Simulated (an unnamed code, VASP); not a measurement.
Given: the input of a run of VASP 6.6.1 on TaN.

Contents of INCAR:

```
SYSTEM = TaN
PREC     = Accurate       ! precision mode
ENCUT    = 600            ! plane-wave cutoff, eV
EDIFF    = 1E-6           ! SCF threshold, eV
ISMEAR   = -1             ! smearing method
SIGMA    = 0.05           ! smearing width, eV
LREAL    = .False.        ! projectors in reciprocal space
LASPH    = .True.         ! aspherical terms in the spheres
NELM     = 60             ! most SCF steps
ALGO     = Normal         ! electronic algorithm
ISIF     = 3              ! what is computed and relaxed
LWAVE    = .False.        ! write WAVECAR
LCHARG   = .False.        ! write CHGCAR
GGA      = CA             ! functional
IBRION   = 2              ! ionic algorithm
NSW      = 60             ! ionic steps
EDIFFG   = -0.01          ! ionic threshold
```

Contents of KPOINTS:

```
Automatic mesh
0
Gamma
  9 9 9
  0 0 0
```

Contents of POSCAR:

```
TaN
1.0
    0.0000000000      2.4911437700      2.4911437700
    2.4911437700      0.0000000000      2.4911437700
    2.4911437700      2.4911437700      0.0000000000
Ta N
1 1
Direct
    0.0000000000      0.0000000000      0.0000000000
    0.2500000000      0.2500000000      0.2500000000
```

Potentials or basis: VASP PAW LDA potentials, release 64 (Ta_pv, N).

Launch:

```sh
$ cat potpaw_LDA.64/Ta_pv/POTCAR potpaw_LDA.64/N/POTCAR > POTCAR
$ mpirun -np 1 vasp_std > vasp.out
```

Question: Set up the same calculation for the unnamed code. Potentials there: unnamed-code PAW.

Answer: As run (the cutoff follows the program's own potentials):

File input.yaml:

```yaml
crystal:
  lattice:
    - [0.0, 2.49114377, 2.49114377]
    - [2.49114377, 0.0, 2.49114377]
    - [2.49114377, 2.49114377, 0.0]
  atoms:
    - { symbol: Ta, position: [0.0, 0.0, 0.0] }
    - { symbol: "N", position: [0.25, 0.25, 0.25] }
hamiltonian:
  xc: lda
  pseudopotentials: { kind: paw }
kpoints:
  mp_grid: { grid: [9, 9, 9] }
scf:
  occupations: { method: fermi_dirac, width: 0.05 }
output:
  forces: true
  stress: true
  eigenvalues: true
relax:
  f_tol: 0.01
  max_steps: 40
  cell: { stress_tol: 0.05 }
```

Potentials or basis: unnamed-code PAW.

Run with:

```console
$ dft run input.yaml --threads 2 --pin off --max-ram 5632MiB --backend cpu --events-out ev --progress --plain --runs-dir out
```

Both were run:

|  | VASP | unnamed code | unnamed code less VASP |
| --- | --- | --- | --- |
| gap on the k mesh at the Fermi level, each at its own relaxed structure (eV) | none | none | - |
| relaxed volume (Å³/atom) | 12.91 | 12.85 | -0.060 |
| relaxed cell length with the largest relative difference (Å) | 3.318 | 3.313 | -0.0051 |

LDA's correlation is that of Perdew and Zunger in VASP and of Perdew and Wang (1992) in the unnamed code. A gap of «none» marks a metal or a gap that the smearing closes. VASP's potentials hold 16 valence electrons a cell and the unnamed code's 18, so a difference there can come from the potentials and not from the codes.

Neither program's run includes spin-orbit coupling. Noted on VASP's run: the volume moved by over 15 %. Noted on the unnamed code's run: the volume moved by over 15 %; the plane-wave basis is chosen anew once the cell has moved, so the energies of steps on either side of that aren't comparable.

Run times:

|  | VASP | unnamed code |
| --- | --- | --- |
| wall time | not given | 9.7 s |
| run on | 1 core | 2 threads |
| processor | Intel Xeon 6975P-C | Intel Xeon at 2.7 GHz |
| launch command | `mpirun -np 1 vasp_std > vasp.out` | `dft run input.yaml --threads 2 --pin off --max-ram 5632MiB --backend cpu --events-out ev --progress --plain --runs-dir out` |

Each time is that of a single run on a shared host, so it is rough. The unnamed code's time covers its whole relaxation, of 8 steps. The unnamed code was a development build.
